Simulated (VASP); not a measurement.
Set up this calculation in VASP 6.6.1, as the native input.

| Property | Result |
| --- | --- |
| Task | single point |
| Functional | LDA |
| Potentials or basis | VASP PAW LDA potentials, release 64 (Fe) |
| Cutoff | 600 eV |
| k mesh | 13 × 13 × 9 |
| Occupations | fermi-dirac, width 0.08 eV |
| Spin | collinear spin, antiferromagnetic start |
| Starting moments | [-3.0, 3.0] μB |
| Dipole correction | no |
| Further INCAR settings | ALGO = Normal; EDIFF = 1e-06; NBANDS = 19 |

The structure of Fe lies in POSCAR:

```
Fe
1.0
    1.7000753688     -1.7262356591      0.0000000000
    1.7000753688      1.7262356591      0.0000000000
    0.0000000000      0.0000000000      3.7097032485
Fe
2
Direct
    0.5000000000      0.5000000000      0.5000000000
    0.0000000000      0.0000000000      0.0000000000
```

One way to write it, as run:

INCAR

```
SYSTEM = Fe
ALGO = Normal
EDIFF = 1E-6
ENCUT = 600
GGA_COMPAT = .FALSE.
ISIF = 2
ISMEAR = -1
ISPIN = 2
LASPH = .TRUE.
LCHARG = .FALSE.
LMAXMIX = 4
LORBIT = 11
LREAL = .FALSE.
LWAVE = .FALSE.
MAGMOM = -3 3
NBANDS = 19
NELM = 200
PREC = Accurate
SIGMA = 0.08
```

KPOINTS

```
k-points
0
G
  13 13 9
  0 0 0
```

Potentials or basis: VASP PAW LDA potentials, release 64 (Fe).

Command:

```bash
$ cat potpaw_LDA.64/Fe/POTCAR > POTCAR
$ mpirun -np 1 vasp_std > vasp.out
```

Results of the run:

The pressure is -23.6 GPa, the band gap on the k mesh is zero (filled and empty bands overlap) and the net moment is 0.00 μB per cell. The site moments are Fe -1.32, +1.32 μB. The valence electrons inside the program's atomic spheres are Fe 7.36.

Caveat: the stress differs along the axes, from -29 to -20 GPa; the antiferromagnetic order is the one typed at the start, and another may lie lower.

Run time: 4.9 min on 1 thread of Oxide Virtual Turin-like Processor (shared host), peak memory 0.23 GiB.
